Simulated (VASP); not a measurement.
# CdS (Cc) in VASP: single point with PBE

Aim: the single point of CdS with PBE.

Everything below comes from runs of VASP 6.6.1. Logs are shortened: lines on timing, memory, paths and dates and some standing lists are left out, and cuts for length are marked.

### Step 1. The cell of the first run

The typed cell holds 4 atoms: a = 4.164 Å, b = 4.164 Å, c = 6.768 Å, α = 90.00°, β = 90.00°, γ = 120.00°.

### Step 2. Single point, PBE

Contents of INCAR:

```
SYSTEM = CdS
PREC = Accurate ; ENCUT = 500
EDIFF = 1E-6 ; ISMEAR = -1
SIGMA = 0.01 ; LREAL = .FALSE.
LASPH = .TRUE. ; NELM = 120
ALGO = Normal ; ISIF = 2
LWAVE = .FALSE. ; LCHARG = .FALSE.
GGA = PE ; NBANDS = 26
GGA_COMPAT = .FALSE.
```

Contents of KPOINTS:

```
Automatic mesh
0
Gamma
  2 2 2
  0.25 0.25 0.25
```

Contents of POSCAR:

```
CdS
1.0
    4.1638921237     -0.0000000293      0.0000000000
   -2.0819460337      3.6060363707      0.0000000000
    0.0000000000      0.0000000000      6.7675066400
Cd S
2 2
Direct
    0.6727024740      0.3270745608      0.4987143301
    0.3270745608      0.6727024740      0.9987143301
    0.6634174924      0.3368054729      0.8782856699
    0.3368054729      0.6634174924      0.3782856699
```

Potentials or basis: VASP PAW PBE potentials, release 64 (Cd, S).

Run with:

```sh
cat potpaw_PBE.64/Cd/POTCAR potpaw_PBE.64/S/POTCAR > POTCAR
mpirun -np 1 vasp_std > vasp.out
```

OUTCAR:

```text
SYSTEM = CdS
   PREC = Accurate
   ENCUT = 500
   EDIFF = 1E-6
   ISMEAR = -1
   LREAL = .FALSE.
   LASPH = .TRUE.
   NELM = 120
   ISIF = 2
   GGA = PE

 ion  position               nearest neighbor table
   1  0.673  0.327  0.499-   4 2.53   4 2.53   4 2.56   3 2.57
   2  0.327  0.673  0.999-   3 2.53   3 2.53   3 2.56   4 2.57
   3  0.663  0.337  0.878-   2 2.53   2 2.53   2 2.56   1 2.57
   4  0.337  0.663  0.378-   1 2.53   1 2.53   1 2.56   2 2.57

  LATTYP: Found a hexagonal cell.
 ALAT       =     4.1638921237
 C/A-ratio  =     1.6252838544

  Lattice vectors:

 A1 = (   4.1638921237,  -0.0000000293,   0.0000000000)
 A2 = (  -2.0819460337,   3.6060363707,   0.0000000000)
 A3 = (   0.0000000000,   0.0000000000,   6.7675066400)

Analysis of symmetry for initial positions (statically):
=====================================================================
 Subroutine PRICEL returns:
 Original cell was already a primitive cell.

 Routine SETGRP: Setting up the symmetry group for a
 hexagonal supercell.

 Subroutine GETGRP returns: Found  2 space group operations
 (whereof  1 operations were pure point group operations)
 out of a pool of 24 trial point group operations.

The static configuration has the point symmetry C_1 .
 The point group associated with its full space group is C_1h.

Analysis of symmetry for dynamics (positions and initial velocities):
=====================================================================
 Subroutine PRICEL returns:
 Original cell was already a primitive cell.

 Routine SETGRP: Setting up the symmetry group for a
 hexagonal supercell.

 Subroutine GETGRP returns: Found  2 space group operations
 (whereof  1 operations were pure point group operations)
 out of a pool of 24 trial point group operations.

The dynamic configuration has the point symmetry C_1 .
 The point group associated with its full space group is C_1h.

 Subroutine INISYM returns: Found  2 space group operations
 (whereof  1 operations are pure point group operations),
 and found     1 'primitive' translations

----------------------------------------------------------------------------------------

                                     Primitive cell

  volume of cell :     101.6151

  direct lattice vectors                    reciprocal lattice vectors
     4.163892124 -0.000000029  0.000000000     0.240159921  0.138656393  0.000000000
    -2.081946034  3.606036371  0.000000000     0.000000002  0.277312789  0.000000000
     0.000000000  0.000000000  6.767506640     0.000000000  0.000000000  0.147764909

  length of vectors
     4.163892124  4.163892121  6.767506640     0.277312789  0.277312789  0.147764909

  position of ions in fractional coordinates (direct lattice)
     0.672702474  0.327074561  0.498714330
     0.327074561  0.672702474  0.998714330
     0.663417492  0.336805473  0.878285670
     0.336805473  0.663417492  0.378285670

  ion indices of the primitive-cell ions
   primitive index   ion index
                 1           1
                 2           2
                 3           3
                 4           4

----------------------------------------------------------------------------------------

 KPOINTS: Automatic mesh

Automatic generation of k-mesh.
 Grid dimensions read from file:
 generate k-points for:    2    2    2

 Generating k-lattice:

  Cartesian coordinates                     Fractional coordinates (reciprocal lattice)
     0.120079961  0.069328196  0.000000000     0.500000000  0.000000000  0.000000000
     0.000000001  0.138656395  0.000000000     0.000000000  0.500000000  0.000000000
     0.000000000  0.000000000  0.073882454     0.000000000  0.000000000  0.500000000

  Length of vectors
     0.138656395  0.138656395  0.073882454

  Shift w.r.t. Gamma in fractional coordinates (k-lattice)
     0.250000000  0.250000000  0.250000000

 Subroutine IBZKPT returns following result:
 ===========================================

 Found     28 irreducible k-points:

 Following reciprocal coordinates:
            Coordinates               Weight
  0.125000  0.125000  0.125000      2.000000
 -0.125000  0.250000  0.125000      4.000000
 -0.250000  0.125000  0.125000      4.000000
 -0.125000 -0.125000  0.125000      2.000000
 -0.375000  0.125000  0.125000      4.000000
 -0.125000 -0.250000  0.125000      4.000000
[... 16 lines left out ...]
  0.125000  0.250000 -0.375000      4.000000
 -0.250000  0.375000 -0.375000      4.000000
 [... further k-points ...]
   k-points           NKPTS =     28   k-points in BZ     NKDIM =     28   number of bands    NBANDS=     26
   number of dos      NEDOS =    301   number of ions     NIONS =      4
   total plane-waves  NPLWV =  45000
   dimension x,y,z NGX =    30 NGY =   30 NGZ =   50
   dimension x,y,z NGXF=    60 NGYF=   60 NGZF=  100
   ions per type =               2   2
   NGX,Y,Z   is equivalent  to a cutoff of  11.98, 11.98, 12.28 a.u.
   NGXF,Y,Z  is equivalent  to a cutoff of  23.96, 23.96, 24.57 a.u.
 SYSTEM =  CdS
   PREC   = accura    normal or accurate (medium, high low for compatibility)
   ISTART =      0    job   : 0-new  1-cont  2-samecut
   ICHARG =      2    charge: 1-file 2-atom 10-const
   ISPIN  =      1    spin polarized calculation?
   LNONCOLLINEAR =      F non collinear calculations
   LSORBIT =      F    spin-orbit coupling
   LASPH  =      T    aspherical Exc in radial PAW
   ENCUT  =  500.0 eV  36.75 Ry    6.06 a.u.   7.59  7.59 12.34*2*pi/ulx,y,z
   NELM   =    120;   NELMIN=  2; NELMDL= -5     # of ELM steps
   EDIFF  = 0.1E-05   stopping-criterion for ELM
   LREAL  =      F    real-space projection
   EDIFFG = 0.1E-04   stopping-criterion for IOM
   NSW    =      0    number of steps for IOM
   IBRION =     -1    ionic relax: 0-MD 1-quasi-New 2-CG
   NFREE  =      0    steps in history (QN), initial steepest desc. (CG)
   ISIF   =      2    stress and relaxation
   ISYM   =      2    0-nonsym 1-usesym 2-fastsym
   POTIM  = 0.5000    time-step for ionic-motion
   TEBEG  =    0.0;   TEEND  =   0.0 temperature during run
   PSTRESS=    0.0 pullay stress
   NELECT =      36.0000    total number of electrons
   NUPDOWN=      -1.0000    fix difference up-down
   EMIN   =  10.00;   EMAX   =-10.00  energy-range for DOS
   EFERMI =   0.00;   METHOD = LEGACY
   ISMEAR =    -1;   SIGMA  =   0.01  broadening in eV -4-tet -1-fermi 0-gaus
   EFERMI_NEDOS =   21; number of points for ismear=-14 and -15
   IALGO  =     38    algorithm
   IMIX   =      4    mixing-type and parameters
     AMIX     =   0.40;   BMIX     =  1.00
     AMIX_MAG =   1.60;   BMIX_MAG =  1.00
  volume/ion in A,a.u.               =      25.40       171.43
  Fermi-wavevector in a.u.,A,eV,Ry     =   1.158394  2.189047 18.257336  1.341876
  Thomas-Fermi vector in A             =   2.294996
   LORBIT       =      0    0 simple, 1 ext, 2 COOP (PROOUT), +10 PAW based schemes
   GGA     = PE    functional components
   LHFCALC =     F    Hartree Fock is set to
   AEXX    =    0.0000 exact exchange contribution
   IVDW    =     0    specifies the selected vdW correction
   LEPSILON=     F    determine dielectric tensor
   LRPA    =     F    only Hartree local field effects (RPA)
 non-spin polarized calculation
  energy-cutoff  :      500.00
  volume of cell :      101.62
 maximum number of plane-waves:      2596
 NGX is ok and might be reduce to    30

 number of electron      36.0000002 magnetization

 Free energy of the ion-electron system (eV)
  ---------------------------------------------------
  ext. energy  EPLUGINS =         0.00000000
  ---------------------------------------------------
  free energy    TOTEN  =       -12.54962929 eV

  energy without entropy =      -12.54962929  energy(sigma->0) =      -12.54962929

 E-fermi :   0.9680     XC(G=0):  -9.0484

 val. band max:        0.6988621338   @ k =  -0.2500   0.1250   0.1250
 cond. band min:       3.9274076584   @ k =  -0.2500   0.1250   0.1250
 fundamental gap:      3.2285455246
 Fermi energy:         0.9679755567

 k-point     1 :       0.1250    0.1250    0.1250
  band No.  band energies     occupation
      1     -11.0072      2.00000
      2     -10.7091      2.00000
      3      -6.4486      2.00000
      4      -6.4426      2.00000
      5      -6.3890      2.00000
      6      -6.3701      2.00000
[... 18 lines left out ...]
     25       8.9827      0.00000
     26       9.3903      0.00000

 k-point     2 :      -0.1250    0.2500    0.1250
  band No.  band energies     occupation
      1     -11.0084      2.00000
      2     -10.7105      2.00000
      3      -6.4659      2.00000
      4      -6.4472      2.00000
      5      -6.3844      2.00000
      6      -6.3722      2.00000
[... 18 lines left out ...]
     25       8.9013      0.00000
     26       9.4333      0.00000

 k-point     3 :      -0.2500    0.1250    0.1250
  band No.  band energies     occupation
      1     -11.0084      2.00000
      2     -10.7105      2.00000
      3      -6.4660      2.00000
      4      -6.4472      2.00000
      5      -6.3844      2.00000
      6      -6.3721      2.00000
[... 18 lines left out ...]
     25       8.9009      0.00000
     26       9.4336      0.00000

 k-point     4 :      -0.1250   -0.1250    0.1250
  band No.  band energies     occupation
      1     -11.0073      2.00000
      2     -10.7090      2.00000
      3      -6.4490      2.00000
      4      -6.4425      2.00000
      5      -6.3890      2.00000
      6      -6.3700      2.00000
[... 18 lines left out ...]
     25       8.9820      0.00000
     26       9.3910      0.00000

 k-point     5 :      -0.3750    0.1250    0.1250
  band No.  band energies     occupation
      1     -10.8713      2.00000
      2     -10.6615      2.00000
      3      -6.4256      2.00000
      4      -6.4018      2.00000
      5      -6.3040      2.00000
      6      -6.2970      2.00000
[... 18 lines left out ...]
     25       9.0738      0.00000
     26       9.9278      0.00000

 k-point     6 :      -0.1250   -0.2500    0.1250
  band No.  band energies     occupation
      1     -10.8703      2.00000
      2     -10.6599      2.00000
      3      -6.4124      2.00000
      4      -6.4008      2.00000
      5      -6.3003      2.00000
      6      -6.2846      2.00000
[... 427 lines left out ...]
 k-point    21 :       0.2500   -0.3750   -0.3750
  band No.  band energies     occupation
      1     -10.8052      2.00000
      2     -10.7181      2.00000
      3      -6.3957      2.00000
      4      -6.3909      2.00000
      5      -6.3434      2.00000
      6      -6.3309      2.00000
[... 18 lines left out ...]
     25       8.9727      0.00000
     26       9.5780      0.00000

 k-point    22 :       0.3750   -0.1250   -0.3750
  band No.  band energies     occupation
      1     -10.8041      2.00000
      2     -10.7167      2.00000
      3      -6.3905      2.00000
      4      -6.3838      2.00000
      5      -6.3396      2.00000
      6      -6.3271      2.00000
[... 18 lines left out ...]
     25       8.9880      0.00000
     26       9.5926      0.00000

 k-point    23 :       0.1250    0.2500   -0.3750
  band No.  band energies     occupation
      1     -10.8030      2.00000
      2     -10.7154      2.00000
      3      -6.3904      2.00000
      4      -6.3765      2.00000
      5      -6.3363      2.00000
      6      -6.3162      2.00000
[... 18 lines left out ...]
     25       8.9780      0.00000
     26       9.5467      0.00000

 k-point    24 :      -0.2500    0.3750   -0.3750
  band No.  band energies     occupation
      1     -10.8052      2.00000
      2     -10.7181      2.00000
      3      -6.3953      2.00000
      4      -6.3916      2.00000
      5      -6.3432      2.00000
      6      -6.3308      2.00000
[... 18 lines left out ...]
     25       8.9731      0.00000
     26       9.5779      0.00000

 [... further k-points ...]

------------------------ aborting loop because EDIFF is reached ----------------------------------------

  FORCE on cell =-STRESS in cart. coord.  units (eV):
  Direction    XX          YY          ZZ          XY          YZ          ZX
  --------------------------------------------------------------------------------------
  -------------------------------------------------------------------------------------
  Total        0.5317908      0.6946384      0.9815070      0.1410301      0.0066069      0.0038145
  in kB        8.3848086     10.9524455     15.4755376      2.2236389      0.1041716      0.0601434
  external PRESSURE =      11.6042639 kB  Pullay stress =       0.0000000 kB

 VOLUME and BASIS-vectors are now :
 -----------------------------------------------------------------------------
  energy-cutoff  :      500.00
  volume of cell :      101.62
      direct lattice vectors                 reciprocal lattice vectors
     4.163892124 -0.000000029  0.000000000     0.240159921  0.138656393  0.000000000
    -2.081946034  3.606036371  0.000000000     0.000000002  0.277312789  0.000000000
     0.000000000  0.000000000  6.767506640     0.000000000  0.000000000  0.147764909

 POSITION                                       TOTAL-FORCE (eV/Angst)
 -----------------------------------------------------------------------------------
      2.12011      1.17944      3.37505        -0.079751      0.051851      0.008104
     -0.03863      2.42579      6.75881         0.084779     -0.043141      0.008104
      2.06119      1.21453      5.94380        -0.063922      0.031099     -0.008104
      0.02122      2.39231      2.56005         0.058893     -0.039808     -0.008104
 -----------------------------------------------------------------------------------
    total drift:                                0.000016      0.000028     -0.001376

  FREE ENERGIE OF THE ION-ELECTRON SYSTEM (eV)
  ---------------------------------------------------
  free  energy   TOTEN  =       -12.5496292864 eV

  energy  without entropy=      -12.5496292864  energy(sigma->0) =      -12.54962929
```

Run time: 82 s. Hardware: 1 thread of AMD EPYC 7R43 (Zen 3), shared host; peak memory 0.19 GiB.

Results:

```yaml
Free_energy: -12.5496 eV
Pressure: 1.2 GPa
Largest_force: 0.095 eV/Å
Band_gap_on_the_k_mesh: 3.23 eV
```

Forces in eV/Å, atoms in the order of the input:
```
Cd  -0.080  0.052  0.008
Cd   0.085 -0.043  0.008
S   -0.064  0.031 -0.008
S    0.059 -0.040 -0.008
```

Caveat: a shifted mesh leaves out Γ, where band edges can lie.
